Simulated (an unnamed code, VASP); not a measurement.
One calculation of Zr2PdO6, two programs

INCAR

```
SYSTEM = Zr2PdO6
ALGO     = Normal         ! electronic algorithm
EDIFF    = 1E-7           ! SCF threshold, eV
ENCUT    = 520            ! plane-wave cutoff, eV
GGA      = PE             ! functional
ISIF     = 2              ! what is computed and relaxed
ISMEAR   = 0              ! smearing method
ISPIN    = 2              ! spin polarisation
LASPH    = .TRUE.         ! aspherical terms in the spheres
LCHARG   = .TRUE.         ! write CHGCAR
LELF     = .TRUE.         ! ELF
LMAXMIX  = 4              ! l up to which the mixer works
LORBIT   = 11             ! projections on sites
LREAL    = .FALSE.        ! projectors in reciprocal space
LVHAR    = .TRUE.       
LWAVE    = .FALSE.        ! write WAVECAR
MAGMOM   = 0 0 1 0 0 0 0 0 0 ! initial moments
NBANDS   = 49             ! bands
NELM     = 150            ! most SCF steps
PREC     = Accurate       ! precision mode
SIGMA    = 0.1            ! smearing width, eV
```

The input KPOINTS:

```
k-points
0
G
  4 4 4
  0 0 0
```

The input POSCAR:

```
Zr2PdO6
1.0
    0.0000000000      3.7193114200      3.7193114200
    3.7193114200      0.0000000000      3.7193114200
    3.7193114200      3.7193114200      0.0000000000
Zr Pd O
2 1 6
Direct
    0.2500000000      0.2500000000      0.2500000000
    0.7500000000      0.7500000000      0.7500000000
    0.0000000000      0.0000000000      0.0000000000
    0.7864571200      0.2135428800      0.2135428800
    0.2135428800      0.7864571200      0.7864571200
    0.2135428800      0.7864571200      0.2135428800
    0.7864571200      0.2135428800      0.7864571200
    0.2135428800      0.2135428800      0.7864571200
    0.7864571200      0.7864571200      0.2135428800
```

Input for the unnamed code:

```yaml
crystal:
  lattice:
    - [0.0, 3.71931142, 3.71931142]
    - [3.71931142, 0.0, 3.71931142]
    - [3.71931142, 3.71931142, 0.0]
  atoms:
    - { symbol: Zr, position: [0.25, 0.25, 0.25] }
    - { symbol: Zr, position: [0.75, 0.75, 0.75] }
    - { symbol: Pd, position: [0.0, 0.0, 0.0], spin: 1.0 }
    - { symbol: O, position: [0.78645712, 0.21354288, 0.21354288] }
    - { symbol: O, position: [0.21354288, 0.78645712, 0.78645712] }
    - { symbol: O, position: [0.21354288, 0.78645712, 0.21354288] }
    - { symbol: O, position: [0.78645712, 0.21354288, 0.78645712] }
    - { symbol: O, position: [0.21354288, 0.21354288, 0.78645712] }
    - { symbol: O, position: [0.78645712, 0.78645712, 0.21354288] }
basis:
  ecutwfc: 420
kpoints:
  mp_grid: { grid: [4, 4, 4] }
hamiltonian:
  xc: pbe
scf:
  occupations: { method: gaussian, width: 0.1 }
  lower_state_search: "off"
output:
  forces: true
  stress: true
  eigenvalues: true
  populations: true
magnetization:
  spin_polarized: true
```

Alike in both runs: task single point; functional PBE; k mesh 4 × 4 × 4; occupations gaussian, width 0.1 eV; collinear spin.

|  | VASP | unnamed code |
| --- | --- | --- |
| version | VASP 6.6.1 | unnamed code |
| potentials or method | VASP PAW PBE potentials, release 64 (Zr_sv, Pd, O) | scalar-relativistic, plane waves, PAW |
| plane-wave cutoff (eV) | 520 | 420 |
| valence electrons in the cell | 70 | 78 |

The unnamed code gave:

```
gap on the k mesh at the Fermi level (eV) : none
rms of the force components (eV/Å)        : 9.718
net moment per atom (μB)                  : 0.00
```

Problem. What did VASP give for the same quantities?

Solution. gap on the k mesh at the Fermi level (eV): none; rms of the force components (eV/Å): 9.248; net moment per atom (μB): 0.00.

Atom by atom the forces differ by 0.470 eV/Å (rms over components). A gap of «none» marks a metal or a gap that the smearing closes. VASP's potentials hold 70 valence electrons a cell and the unnamed code's 78, so a difference there can come from the potentials and not from the codes. The unnamed code's warnings: seeded moment not kept.

The k mesh is coarse, so the values compare programs but aren't converged.

Run times:

|  | unnamed code | VASP |
| --- | --- | --- |
| wall time | 9.8 s | not given |
| run on | 1 thread | 1 core |
| processor | Arm Neoverse V1 | AMD EPYC 9R45 (Zen 5) |
| launch command | `dft run input.yaml --threads 1 --pin off --max-ram 2048MiB --backend cpu --events-out ev --progress --plain --runs-dir out` | `mpirun -np 1 vasp_std > vasp.out` |

Each run was timed once on a shared host, so it is rough. A time includes anything else that the run computed. The unnamed code was a development build. These times show the scale of the cost.
